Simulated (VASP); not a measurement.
# Co (P6_3/mmc) in VASP: settings compared

Aim: see how the results for Co move with the level of theory and the settings. Levels: PBE, r2SCAN, PBEsol. Tasks: relaxation of cell and atoms, single point.

All numbers are computed with VASP 6.6.1; they aren't measurements. Logs are shortened: lines on timing, memory, paths and dates and some standing lists are left out, and cuts for length are marked.

## Step 1: The cell of the first run

The structure is hexagonal, space group P6_3/mmc (No. 194). Conventional cell: a = 2.472 Å, b = 2.472 Å, c = 4.021 Å, α = 90.00°, β = 90.00°, γ = 120.00°. Within 3.3 Å of Co (site symmetry -6m2) lie 12 Co at 2.47 Å.

## Step 2: Relaxation of cell and atoms, PBE, collinear spin, ferromagnetic start, target pressure 10 GPa, at which the enthalpy is minimised

The input, INCAR:

```
SYSTEM = Co
PREC = Accurate
ENCUT = 600
EDIFF = 1E-7
ISMEAR = -1
SIGMA = 0.05
LREAL = .FALSE.
LASPH = .TRUE.
NELM = 150
ALGO = Normal
ISIF = 3
LWAVE = .FALSE.
LCHARG = .FALSE.
ISPIN = 2
MAGMOM = 2 2
LORBIT = 11
LMAXMIX = 4
GGA = PE
IBRION = 2
NSW = 80
EDIFFG = -0.02
PSTRESS = 100.0
```

The input, KPOINTS:

```
regular mesh
0
G
  12 12 7
  0 0 0
```

The input, POSCAR:

```
Co
1.0
    2.4719999032      0.0000000000      0.0000000000
   -1.2359999516      2.1408147143      0.0000000000
    0.0000000000      0.0000000000      4.0211440800
Co
2
Direct
    0.6666666667      0.3333333333      0.7500000000
    0.3333333333      0.6666666667      0.2500000000
```

Potentials or basis: VASP PAW PBE potentials, release 64 (Co).

Run with:

```sh
$ cat potpaw_PBE.64/Co/POTCAR > POTCAR
$ mpirun -np 1 vasp_std > vasp.out
```

OUTCAR:

```text
SYSTEM = Co
   PREC = Accurate
   ENCUT = 600
   EDIFF = 1E-7
   ISMEAR = -1
   LREAL = .FALSE.
   LASPH = .TRUE.
   NELM = 150
   ISIF = 3
   ISPIN = 2
   LORBIT = 11
   GGA = PE
   IBRION = 2
   NSW = 80
   EDIFFG = -0.02
   PSTRESS = 100.0

 ion  position               nearest neighbor table
   1  0.667  0.333  0.750-   2 2.47   2 2.47   2 2.47   2 2.47   2 2.47   2 2.47
   2  0.333  0.667  0.250-   1 2.47   1 2.47   1 2.47   1 2.47   1 2.47   1 2.47

  LATTYP: Found a hexagonal cell.
 ALAT       =     2.4719999032
 C/A-ratio  =     1.6266764715

  Lattice vectors:

 A1 = (   2.4719999032,   0.0000000000,   0.0000000000)
 A2 = (  -1.2359999516,   2.1408147143,   0.0000000000)
 A3 = (   0.0000000000,   0.0000000000,   4.0211440800)

Analysis of symmetry for initial positions (statically):
=====================================================================
 Subroutine PRICEL returns:
 Original cell was already a primitive cell.

 Routine SETGRP: Setting up the symmetry group for a
 hexagonal supercell.

 Subroutine GETGRP returns: Found 24 space group operations
 (whereof 12 operations were pure point group operations)
 out of a pool of 24 trial point group operations.

The static configuration has the point symmetry D_3d.
 The point group associated with its full space group is D_6h.

Analysis of symmetry for dynamics (positions and initial velocities):
=====================================================================
 Subroutine PRICEL returns:
 Original cell was already a primitive cell.

 Routine SETGRP: Setting up the symmetry group for a
 hexagonal supercell.

 Subroutine GETGRP returns: Found 24 space group operations
 (whereof 12 operations were pure point group operations)
 out of a pool of 24 trial point group operations.

The dynamic configuration has the point symmetry D_3d.
 The point group associated with its full space group is D_6h.

Analysis of structural, dynamic, and magnetic symmetry:
=====================================================================
 Subroutine PRICEL returns:
 Original cell was already a primitive cell.

 Routine SETGRP: Setting up the symmetry group for a
 hexagonal supercell.

 Subroutine GETGRP returns: Found 24 space group operations
 (whereof 12 operations were pure point group operations)
 out of a pool of 24 trial point group operations.

The overall configuration has the point symmetry D_3d.
 The point group associated with its full space group is D_6h.

 Subroutine INISYM returns: Found 24 space group operations
 (whereof 12 operations are pure point group operations),
 and found     1 'primitive' translations

----------------------------------------------------------------------------------------

                                     Primitive cell

  volume of cell :      21.2803

  direct lattice vectors                    reciprocal lattice vectors
     2.471999903  0.000000000  0.000000000     0.404530760  0.233555943  0.000000000
    -1.235999952  2.140814714  0.000000000     0.000000000  0.467111887  0.000000000
     0.000000000  0.000000000  4.021144080     0.000000000  0.000000000  0.248685444

  length of vectors
     2.471999903  2.471999903  4.021144080     0.467111887  0.467111887  0.248685444

  position of ions in fractional coordinates (direct lattice)
     0.666666667  0.333333333  0.750000000
     0.333333333  0.666666667  0.250000000

  ion indices of the primitive-cell ions
   primitive index   ion index
                 1           1
                 2           2

----------------------------------------------------------------------------------------

 KPOINTS: regular mesh

Automatic generation of k-mesh.
 Grid dimensions read from file:
 generate k-points for:   12   12    7

 Generating k-lattice:

  Cartesian coordinates                     Fractional coordinates (reciprocal lattice)
     0.033710897  0.019462995  0.000000000     0.083333333 -0.000000000  0.000000000
     0.000000000  0.038925991  0.000000000     0.000000000  0.083333333  0.000000000
     0.000000000  0.000000000  0.035526492     0.000000000  0.000000000  0.142857143

  Length of vectors
     0.038925991  0.038925991  0.035526492

  Shift w.r.t. Gamma in fractional coordinates (k-lattice)
     0.000000000  0.000000000  0.000000000

 Subroutine IBZKPT returns following result:
 ===========================================

 Found     76 irreducible k-points:

 Following reciprocal coordinates:
            Coordinates               Weight
  0.000000  0.000000  0.000000      1.000000
  0.083333  0.000000  0.000000      6.000000
  0.166667  0.000000  0.000000      6.000000
  0.250000  0.000000  0.000000      6.000000
  0.333333  0.000000  0.000000      6.000000
  0.416667  0.000000  0.000000      6.000000
[... 16 lines left out ...]
  0.250000  0.000000  0.142857     12.000000
  0.333333  0.000000  0.142857     12.000000
 [... further k-points ...]
   k-points           NKPTS =     76   k-points in BZ     NKDIM =     76   number of bands    NBANDS=     15
   number of dos      NEDOS =    301   number of ions     NIONS =      2
   total plane-waves  NPLWV =  12800
   dimension x,y,z NGX =    20 NGY =   20 NGZ =   32
   dimension x,y,z NGXF=    40 NGYF=   40 NGZF=   64
   ions per type =               2
   NGX,Y,Z   is equivalent  to a cutoff of  13.45, 13.45, 13.23 a.u.
   NGXF,Y,Z  is equivalent  to a cutoff of  26.90, 26.90, 26.46 a.u.
 SYSTEM =  Co
   PREC   = accura    normal or accurate (medium, high low for compatibility)
   ISTART =      0    job   : 0-new  1-cont  2-samecut
   ICHARG =      2    charge: 1-file 2-atom 10-const
   ISPIN  =      2    spin polarized calculation?
   LNONCOLLINEAR =      F non collinear calculations
   LSORBIT =      F    spin-orbit coupling
   LASPH  =      T    aspherical Exc in radial PAW
   ENCUT  =  600.0 eV  44.10 Ry    6.64 a.u.   4.94  4.94  8.03*2*pi/ulx,y,z
   NELM   =    150;   NELMIN=  2; NELMDL= -5     # of ELM steps
   EDIFF  = 0.1E-06   stopping-criterion for ELM
   LREAL  =      F    real-space projection
   EDIFFG = -.2E-01   stopping-criterion for IOM
   NSW    =     80    number of steps for IOM
   IBRION =      2    ionic relax: 0-MD 1-quasi-New 2-CG
   NFREE  =      1    steps in history (QN), initial steepest desc. (CG)
   ISIF   =      3    stress and relaxation
   ISYM   =      2    0-nonsym 1-usesym 2-fastsym
   POTIM  = 0.5000    time-step for ionic-motion
   TEBEG  =    0.0;   TEEND  =   0.0 temperature during run
   PSTRESS=  100.0 pullay stress
   NELECT =      18.0000    total number of electrons
   NUPDOWN=      -1.0000    fix difference up-down
   EMIN   =  10.00;   EMAX   =-10.00  energy-range for DOS
   EFERMI =   0.00;   METHOD = LEGACY
   ISMEAR =    -1;   SIGMA  =   0.05  broadening in eV -4-tet -1-fermi 0-gaus
   EFERMI_NEDOS =   21; number of points for ismear=-14 and -15
   IALGO  =     38    algorithm
   IMIX   =      4    mixing-type and parameters
     AMIX     =   0.40;   BMIX     =  1.00
     AMIX_MAG =   1.60;   BMIX_MAG =  1.00
  volume/ion in A,a.u.               =      10.64        71.80
  Fermi-wavevector in a.u.,A,eV,Ry     =   1.548246  2.925761 32.614055  2.397065
  Thomas-Fermi vector in A             =   2.653224
   LORBIT       =     11    0 simple, 1 ext, 2 COOP (PROOUT), +10 PAW based schemes
   GGA     = PE    functional components
   LHFCALC =     F    Hartree Fock is set to
   AEXX    =    0.0000 exact exchange contribution
   IVDW    =     0    specifies the selected vdW correction
   LEPSILON=     F    determine dielectric tensor
   LRPA    =     F    only Hartree local field effects (RPA)
 conjugate gradient relaxation of ions
 spin polarized calculation
  energy-cutoff  :      600.00
  volume of cell :       21.28
 maximum number of plane-waves:       744
 NGX is ok and might be reduce to    20

--------------------------------------- Ionic step        1  -------------------------------------------

 number of electron      17.9999997 magnetization       3.1950772

 Free energy of the ion-electron system (eV)
  ---------------------------------------------------
  ext. energy  EPLUGINS =         0.00000000
  ---------------------------------------------------
  free energy    TOTEN  =       -14.06794639 eV

  energy without entropy =      -14.05212584  energy(sigma->0) =      -14.06003612

------------------------ aborting loop because EDIFF is reached ----------------------------------------

  FORCE on cell =-STRESS in cart. coord.  units (eV):
  Direction    XX          YY          ZZ          XY          YZ          ZX
  --------------------------------------------------------------------------------------
  -------------------------------------------------------------------------------------
  Total        0.6297423      0.6297423      0.2604465      0.0000000      0.0000000      0.0000000
  in kB       47.4128774     47.4128774     19.6088418      0.0000000      0.0000000      0.0000000
  external PRESSURE =     -61.8551345 kB  Pullay stress =     100.0000000 kB

 VOLUME and BASIS-vectors are now :
 -----------------------------------------------------------------------------
  energy-cutoff  :      600.00
  volume of cell :       21.28
      direct lattice vectors                 reciprocal lattice vectors
     2.471999903  0.000000000  0.000000000     0.404530760  0.233555943  0.000000000
    -1.235999952  2.140814714  0.000000000     0.000000000  0.467111887  0.000000000
     0.000000000  0.000000000  4.021144080     0.000000000  0.000000000  0.248685444
[... 122 lines left out ...]
  FREE ENERGIE OF THE ION-ELECTRON SYSTEM (eV)
  ---------------------------------------------------
  free  energy   TOTEN  =       -14.0436996065 eV

  energy  without entropy=      -14.0280241757  energy(sigma->0) =      -14.03586189

  enthalpy is  TOTEN    =       -12.7514800200 eV   P V=        1.2922195865

--------------------------------------- Ionic step        5  -------------------------------------------

 number of electron      18.0000001 magnetization       3.1289400

 Free energy of the ion-electron system (eV)
  ---------------------------------------------------
  ext. energy  EPLUGINS =         0.00000000
  ---------------------------------------------------
  free energy    TOTEN  =       -14.04469526 eV

  energy without entropy =      -14.02912512  energy(sigma->0) =      -14.03691019

 E-fermi :  10.9148     XC(G=0): -13.6791

 val. band max:       10.9014184046   @ k =   0.4167   0.0833   0.4286
 cond. band min:      10.9222688742   @ k =   0.2500   0.0000   0.0000
 fundamental gap:      0.0208504697
 Fermi energy:        10.9147888065

 spin component 1

 k-point     1 :       0.0000    0.0000    0.0000
  band No.  band energies     occupation
      1       1.7451      1.00000
      2       5.5822      1.00000
      3       8.2694      1.00000
      4       8.2800      1.00000
      5       8.2800      1.00000
      6       8.6201      1.00000
      7       8.6201      1.00000
      8       8.9857      1.00000
      9       8.9857      1.00000
     10      10.1762      1.00000
     11      10.1762      1.00000
     12      10.8581      0.75640
     13      17.7444      0.00000
     14      33.2640      0.00000
     15      36.2859      0.00000
[... 397 lines left out ...]
 k-point    24 :       0.3333    0.0000    0.1429
  band No.  band energies     occupation
      1       5.0608      1.00000
      2       6.3579      1.00000
      3       6.7602      1.00000
      4       7.5505      1.00000
      5       8.3426      1.00000
      6       8.3641      1.00000
      7       8.8472      1.00000
      8       9.7914      1.00000
      9       9.8494      1.00000
     10       9.9373      1.00000
     11      10.3455      0.99999
     12      15.5059      0.00000
     13      20.1150      0.00000
     14      21.6942      0.00000
     15      26.9831      0.00000

 [... further k-points ...]

 spin component 2

 k-point     1 :       0.0000    0.0000    0.0000
  band No.  band energies     occupation
      1       1.7490      1.00000
      2       6.5063      1.00000
      3       9.8647      1.00000
      4       9.8706      1.00000
      5       9.8706      1.00000
      6      10.2654      1.00000
      7      10.2654      1.00000
      8      10.6994      0.98671
      9      10.6994      0.98671
     10      10.8073      0.89563
     11      12.0075      0.00000
     12      12.0075      0.00000
     13      18.7433      0.00000
     14      33.0025      0.00000
     15      36.3874      0.00000
[... 436 lines left out ...]
 POSITION                                       TOTAL-FORCE (eV/Angst)
 -----------------------------------------------------------------------------------
      1.22831      0.70917      2.97268        -0.000000      0.000000      0.000000
     -0.00000      1.41833      0.99089         0.000000     -0.000000     -0.000000
 -----------------------------------------------------------------------------------
    total drift:                                0.000000     -0.000000     -0.000000

  FREE ENERGIE OF THE ION-ELECTRON SYSTEM (eV)
  ---------------------------------------------------
  free  energy   TOTEN  =       -14.0446952559 eV

  energy  without entropy=      -14.0291251230  energy(sigma->0) =      -14.03691019

  enthalpy is  TOTEN    =       -12.7517341658 eV   P V=        1.2929610901

 reached required accuracy - stopping structural energy minimisation

 total charge

# of ion       s       p       d       tot
------------------------------------------
    1        0.508   0.563   7.297   8.368
    2        0.508   0.563   7.297   8.368
--------------------------------------------------
tot          1.016   1.125  14.594  16.736

 magnetization (x)

# of ion       s       p       d       tot
------------------------------------------
    1       -0.015  -0.054   1.645   1.575
    2       -0.015  -0.054   1.645   1.575
--------------------------------------------------
tot         -0.031  -0.108   3.290   3.150
```

It took 71 s on 1 thread of AMD EPYC 9R45 (Zen 5), shared host; peak memory 0.15 GiB.

Results:

| Quantity | Value |
| --- | --- |
| Free energy | -14.0447 eV |
| Relaxed volume | 10.36 Å³/atom |
| Relaxed cell | a = 2.457 Å, b = 2.457 Å, c = 3.964 Å, α = 90.00°, β = 90.00°, γ = 120.00° |
| Space group after relaxing (to 0.1 Å) | P6_3/mmc (No. 194) |
| Energy change on relaxing (the run minimises the enthalpy) | +11.6 meV/atom |
| Ionic steps | 5 |
| Pressure after relaxing | 10.1 GPa |
| Net moment | 3.13 μB per cell |
| Site moments | Co +1.57 μB |
| Valence electrons inside the program's atomic spheres | Co 8.37 |

The path:
```tsv
step	energy change (eV)	largest force (eV/Å)	pressure (GPa)	volume (Å³)
1	0.0000	0.0000	3.81	21.28
2	0.0840	0.0000	19.01	20.04
3	0.0235	0.0000	10.12	20.71
4	0.0242	0.0000	10.25	20.70
5	0.0233	0.0000	10.15	20.72
```

Final structure:
```
CELL_PARAMETERS angstrom
2.45663 0.00000 0.00000
-1.22831 2.12750 0.00000
0.00000 0.00000 3.96357
ATOMIC_POSITIONS crystal
Co 0.66667 0.33333 0.75000
Co 0.33333 0.66667 0.25000
```

Caveat: the cell is relaxed towards a set pressure, so the run minimises the enthalpy, not the energy.

(Continued in part 2 of 2.)
